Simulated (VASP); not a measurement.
# TaTe (Pm-3m) in VASP: further runs, part 2 of 2

VASP 6.6.1. Earlier steps stand in the parts before.

### 6 Single point, PBE

This run uses another cell than the first one, of 23.66 Å³/atom.

The input, INCAR:

```
ALGO     = Normal         # electronic algorithm
EDIFF    = 1E-6           # SCF threshold, eV
ENCUT    = 500            # plane-wave cutoff, eV
GGA      = PE             # functional
GGA_COMPAT= False        
ISIF     = 2              # what is computed and relaxed
ISMEAR   = 0              # smearing method
LASPH    = True           # aspherical terms in the spheres
LCHARG   = False          # write CHGCAR
LREAL    = False          # projectors in reciprocal space
LWAVE    = False          # write WAVECAR
NBANDS   = 16             # bands
NELM     = 120            # most SCF steps
PREC     = Accurate       # precision mode
SIGMA    = 0.013000000000000001 # smearing width, eV
```

The input, KPOINTS:

```
k-points
0
Gamma
  7 7 7
```

The input, POSCAR:

```
TaTe
1.0
    3.6169455900      0.0000000000      0.0000000000
    0.0000000000      3.6169455900      0.0000000000
    0.0000000000      0.0000000000      3.6169455900
Ta Te
1 1
Direct
    0.0000000000      0.0000000000      0.0000000000
    0.5000000000      0.5000000000      0.5000000000
```

Potentials or basis: VASP PAW PBE potentials, release 64 (Ta_pv, Te).

Command:

```console
> cat potpaw_PBE.64/Ta_pv/POTCAR potpaw_PBE.64/Te/POTCAR > POTCAR
> mpirun -np 1 vasp_std > vasp.out
```

OUTCAR:

```text
EDIFF = 1E-6
   ENCUT = 500
   GGA = PE
   ISIF = 2
   ISMEAR = 0
   LASPH = True
   LREAL = False
   NELM = 120
   PREC = Accurate

 ion  position               nearest neighbor table
   1  0.000  0.000  0.000-   2 3.13   2 3.13   2 3.13   2 3.13   2 3.13   2 3.13   2 3.13   2 3.13

   2  0.500  0.500  0.500-   1 3.13   1 3.13   1 3.13   1 3.13   1 3.13   1 3.13   1 3.13   1 3.13

  LATTYP: Found a simple cubic cell.
 ALAT       =     3.6169455900

  Lattice vectors:

 A1 = (   3.6169455900,   0.0000000000,   0.0000000000)
 A2 = (   0.0000000000,   3.6169455900,   0.0000000000)
 A3 = (   0.0000000000,   0.0000000000,   3.6169455900)

Analysis of symmetry for initial positions (statically):
=====================================================================
 Subroutine PRICEL returns:
 Original cell was already a primitive cell.

 Routine SETGRP: Setting up the symmetry group for a
 simple cubic supercell.

 Subroutine GETGRP returns: Found 48 space group operations
 (whereof 48 operations were pure point group operations)
 out of a pool of 48 trial point group operations.

The static configuration has the point symmetry O_h .

Analysis of symmetry for dynamics (positions and initial velocities):
=====================================================================
 Subroutine PRICEL returns:
 Original cell was already a primitive cell.

 Routine SETGRP: Setting up the symmetry group for a
 simple cubic supercell.

 Subroutine GETGRP returns: Found 48 space group operations
 (whereof 48 operations were pure point group operations)
 out of a pool of 48 trial point group operations.

The dynamic configuration has the point symmetry O_h .

 Subroutine INISYM returns: Found 48 space group operations
 (whereof 48 operations are pure point group operations),
 and found     1 'primitive' translations

----------------------------------------------------------------------------------------

[... 106 lines left out ...]
     AMIX     =   0.40;   BMIX     =  1.00
     AMIX_MAG =   1.60;   BMIX_MAG =  1.00
  volume/ion in A,a.u.               =      23.66       159.66
  Fermi-wavevector in a.u.,A,eV,Ry     =   1.163811  2.199284 18.428496  1.354456
  Thomas-Fermi vector in A             =   2.300356
   LORBIT       =      0    0 simple, 1 ext, 2 COOP (PROOUT), +10 PAW based schemes
   GGA     = PE    functional components
   LHFCALC =     F    Hartree Fock is set to
   AEXX    =    0.0000 exact exchange contribution
   IVDW    =     0    specifies the selected vdW correction
   LEPSILON=     F    determine dielectric tensor
   LRPA    =     F    only Hartree local field effects (RPA)
 non-spin polarized calculation
 Gauss-broadening in eV      SIGMA  =   0.01
  energy-cutoff  :      500.00
  volume of cell :       47.32
 maximum number of plane-waves:      1225
 NGX is ok and might be reduce to    28
   NGX = 13   NGY = 13   NGZ = 13

 number of electron      17.0000002 magnetization

 Free energy of the ion-electron system (eV)
  ---------------------------------------------------
  ext. energy  EPLUGINS =         0.00000000
  ---------------------------------------------------
  free energy    TOTEN  =       -14.10836555 eV

  energy without entropy =      -14.10773754  energy(sigma->0) =      -14.10805154

 E-fermi :   7.8110     XC(G=0): -11.0942

 val. band max:        7.7629048980   @ k =   0.4286   0.4286   0.1429
 cond. band min:       7.8126981678   @ k =   0.4286   0.4286   0.1429
 fundamental gap:      0.0497932698
 Fermi energy:         7.8110001466

 k-point     1 :       0.0000    0.0000    0.0000
  band No.  band energies     occupation
      1     -27.6097      2.00000
      2     -27.6097      2.00000
      3     -27.6097      2.00000
      4      -5.9794      2.00000
      5       5.5482      2.00000
      6       5.5482      2.00000
[... 357 lines left out ...]
      3     -27.6627      2.00000
      4      -3.0188      2.00000
      5       2.1813      2.00000
      6       2.1813      2.00000
[... 8 lines left out ...]
     15      12.2112      0.00000
     16      13.1767      0.00000

------------------------ aborting loop because EDIFF is reached ----------------------------------------

  FORCE on cell =-STRESS in cart. coord.  units (eV):
  Direction    XX          YY          ZZ          XY          YZ          ZX
  --------------------------------------------------------------------------------------
  -------------------------------------------------------------------------------------
  Total       -4.8936158     -4.8936158     -4.8936158     -0.0000000      0.0000000     -0.0000000
  in kB     -165.6969524   -165.6969524   -165.6969524     -0.0000000      0.0000000     -0.0000000
  external PRESSURE =    -165.6969524 kB  Pullay stress =       0.0000000 kB

 VOLUME and BASIS-vectors are now :
 -----------------------------------------------------------------------------
  energy-cutoff  :      500.00
  volume of cell :       47.32
      direct lattice vectors                 reciprocal lattice vectors
     3.616945590  0.000000000  0.000000000     0.276476374  0.000000000  0.000000000
     0.000000000  3.616945590  0.000000000     0.000000000  0.276476374  0.000000000
     0.000000000  0.000000000  3.616945590     0.000000000  0.000000000  0.276476374

 POSITION                                       TOTAL-FORCE (eV/Angst)
 -----------------------------------------------------------------------------------
      0.00000      0.00000      0.00000         0.000000      0.000000      0.000000
      1.80847      1.80847      1.80847         0.000000      0.000000      0.000000
 -----------------------------------------------------------------------------------
    total drift:                               -0.000000      0.000000     -0.000000

  FREE ENERGIE OF THE ION-ELECTRON SYSTEM (eV)
  ---------------------------------------------------
  free  energy   TOTEN  =       -14.1083655517 eV

  energy  without entropy=      -14.1077375354  energy(sigma->0) =      -14.10805154
```

Run time: 25 s. Hardware: 1 thread of Intel Xeon 8259CL, shared host; peak memory 0.16 GiB.

What came out:

```yaml
Free_energy: -14.1084 eV
Pressure: -16.6 GPa
Band_gap_on_the_k_mesh: zero (an odd number of electrons rules out a gap without spin polarisation)
```

Levels at points of the mesh, in eV from the Fermi level:
```tsv
k point	band 4	band 5	band 6	band 7	band 8	band 9	band 10	band 11	band 12	band 13
(0.00, 0.00, 0.00)	-13.79	-2.26	-2.26	-1.60	-1.60	-1.60	0.43	1.01	1.01	1.01
```

Caveat: the cell stands under tension; spin-orbit coupling is left out, which moves the levels of the heavy elements.

### 7 The runs side by side

```tsv
level	potentials or basis	cell	smearing	gap on the mesh (eV)	pressure (GPa)
LDA	VASP PAW LDA potentials, release 64 (Ta_pv, Te)	a = 3.355 Å, 2 atoms	fermi-dirac 0.05 eV	none	0.5
PBE	VASP PAW PBE potentials, release 64 (Ta_pv, Te)	a = 3.419 Å, 2 atoms	fermi-dirac 0.05 eV	none	0.0
PBEsol	VASP PAW PBE potentials, release 64 (Ta_pv, Te)	a = 3.377 Å, 2 atoms	fermi-dirac 0.05 eV	none	0.2
RPBE	VASP PAW PBE potentials, release 64 (Ta_pv, Te)	a = 3.438 Å, 2 atoms	fermi-dirac 0.05 eV	none	-0.1
PBE	VASP PAW PBE potentials, release 64 (Ta_pv, Te)	a = 3.617 Å, 2 atoms	gaussian 0.013 eV	none	-16.6
```

Alike in all rows: task single point; no spin polarisation; k mesh 7 × 7 × 7; cutoff (eV) 500.

Caveats: spin-orbit coupling is left out, which moves the levels of the heavy elements; the PAW data sets were made with another functional, which shifts forces and pressure a little (at least some runs); the cell stands under tension (at least some runs).

Total energies depend on the potentials used, so only differences within one code and one set of settings carry meaning.
